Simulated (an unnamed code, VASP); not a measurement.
## Os: VASP beside the unnamed code

```
Os
1.0
     0.00000    1.92793    1.92793
     1.92793    0.00000    1.92793
     1.92793    1.92793    0.00000
Os
1
Direct
  0.00000 0.00000 0.00000
```

Alike in both runs: functional PBE; k mesh 8 × 8 × 8; occupations gaussian, width 0.1 eV; no spin polarisation.

The unnamed code relaxed the structure, and its values are those at the end. VASP's run is a single point on that final structure, the one shown.

|  | VASP | unnamed code |
| --- | --- | --- |
| version | VASP 6.6.1 | unnamed code |
| potentials or method | VASP PAW PBE potentials, release 64 (Os) | scalar-relativistic, plane waves, PAW |
| plane-wave cutoff (eV) | 520 | 420 |
| valence electrons in the cell | 8 | 16 |

The unnamed code gave:

```
gap on the k mesh at the Fermi level (eV) : none
pressure (GPa)                            : 0.0
```

Task: What did VASP give for the same quantities?

Result: gap on the k mesh at the Fermi level (eV): none; pressure (GPa): -0.1.

A gap of «none» marks a metal or a gap that the smearing closes. The functional is the same, so the differences come from potentials, cutoffs and numerics. VASP's potentials hold 8 valence electrons a cell and the unnamed code's 16, so a difference there can come from the potentials and not from the codes.

Spin-orbit coupling is off throughout.

How long it took:

- unnamed code: 4.3 s of wall time on 1 thread of an Arm Neoverse N1, started by `dft run input.yaml --threads 1 --pin off --max-ram 1331MiB --backend cpu --events-out ev --progress --plain --runs-dir out`.

Each run was timed once on a shared host, so it is rough. The unnamed code's time covers its whole relaxation, of 5 steps. The unnamed code was a development build.
